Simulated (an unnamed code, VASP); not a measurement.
Hf2S in VASP and in the unnamed code

POSCAR

```
Hf2S
1.0
    3.4363369330     -0.0295454132      0.0047996584
   -1.7437555449      2.9111112440     -0.0324451211
    0.0166671570     -0.1204750172     11.7742048565
Hf S
4 2
Direct
    0.6680408400      0.3663716988      0.9160993444
    0.3010096856      0.6583517534      0.3936002632
    0.6361825309      0.3260735861      0.5951790886
    0.3706958420      0.6491595811      0.1036139297
    0.0591749787      0.0764440588      0.7478606732
    0.0184483519      0.0445396279      0.2424355341
```

INCAR.step1

```
PREC = Accurate ; ENCUT = 520
ISMEAR = 0 ; SIGMA = 0.1
LREAL = F ; LASPH = T
NELM = 100 ; NBANDS = 35
GGA = PE ; ALGO = Normal
EDIFF = 1E-4 ; LWAVE = T
LCHARG = F ; KPAR = 4
```

The input INCAR.step2:

```
PREC = Accurate ; ENCUT = 520
EDIFF = 1E-6 ; ISMEAR = 0
SIGMA = 0.1 ; LREAL = F
LASPH = T ; NELM = 100
ALGO = Normal ; ISIF = 2
LWAVE = F ; LCHARG = T
METAGGA = R2SCAN ; LMIXTAU = T
LVHAR = T ; NBANDS = 35
ISTART = 1 ; KPAR = 4
```

Contents of KPOINTS:

```
regular mesh
0
Gamma
  10 10 4
```

Input for the unnamed code:

```yaml
crystal:
  lattice:
    - [3.436336933, -0.0295454132, 0.0047996584]
    - [-1.7437555449, 2.911111244, -0.0324451211]
    - [0.016667157, -0.1204750172, 11.7742048565]
  atoms:
    - { symbol: Hf, position: [0.66804084, 0.3663716988, 0.9160993444] }
    - { symbol: Hf, position: [0.3010096856, 0.6583517534, 0.3936002632] }
    - { symbol: Hf, position: [0.6361825309, 0.3260735861, 0.5951790886] }
    - { symbol: Hf, position: [0.370695842, 0.6491595811, 0.1036139297] }
    - { symbol: S, position: [0.0591749787, 0.0764440588, 0.7478606732] }
    - { symbol: S, position: [0.0184483519, 0.0445396279, 0.2424355341] }
basis:
  ecutwfc: 500
kpoints:
  mp_grid: { grid: [10, 10, 4] }
hamiltonian:
  xc: r2scan
scf:
  occupations: { method: gaussian, width: 0.1 }
output:
  forces: true
  stress: true
  eigenvalues: true
```

Change from the starting cell: all atoms moved at random (sigma 0.1 Å), cell strained at random (1 %).

Alike in both runs: task single point; functional r2SCAN; k mesh 10 × 10 × 4; occupations gaussian, width 0.1 eV; no spin polarisation.

|  | VASP | unnamed code |
| --- | --- | --- |
| version | VASP 6.6.1 | unnamed code |
| potentials or method | VASP PAW PBE potentials, release 64 (Hf_pv, S) | scalar-relativistic, plane waves, PAW |
| plane-wave cutoff (eV) | 520 | 500 |
| valence electrons in the cell | 52 | 116 |

|  | VASP | unnamed code | unnamed code less VASP |
| --- | --- | --- | --- |
| gap on the k mesh at the Fermi level (eV) | none | none | - |
| pressure (GPa) | 0.9 | 1.7 | +0.82 |
| traceless stress, the component that is largest in VASP (GPa) | -3.07 | -3.09 | -0.020 |
| rms of the force components (eV/Å) | 1.029 | 1.037 | +0.0077 |

VASP's potentials were made for PBE, not for r2SCAN. Atom by atom the forces differ by 0.009 eV/Å (rms over components). A gap of «none» marks a metal or a gap that the smearing closes. VASP's potentials hold 52 valence electrons a cell and the unnamed code's 116, so a difference there can come from the potentials and not from the codes.

Spin-orbit coupling is off throughout.

How long it took:

- unnamed code: 198 s of wall time on 1 thread of an Intel Xeon 6975P-C (Granite Rapids), started by `dft run input.yaml --threads 1 --pin off --max-ram 2560MiB --backend cpu --events-out ev --progress --plain --runs-dir out`.

Each run was timed once on a host shared with other jobs, which can slow it. A run may also have computed things that aren't shown. The unnamed code was a development build.
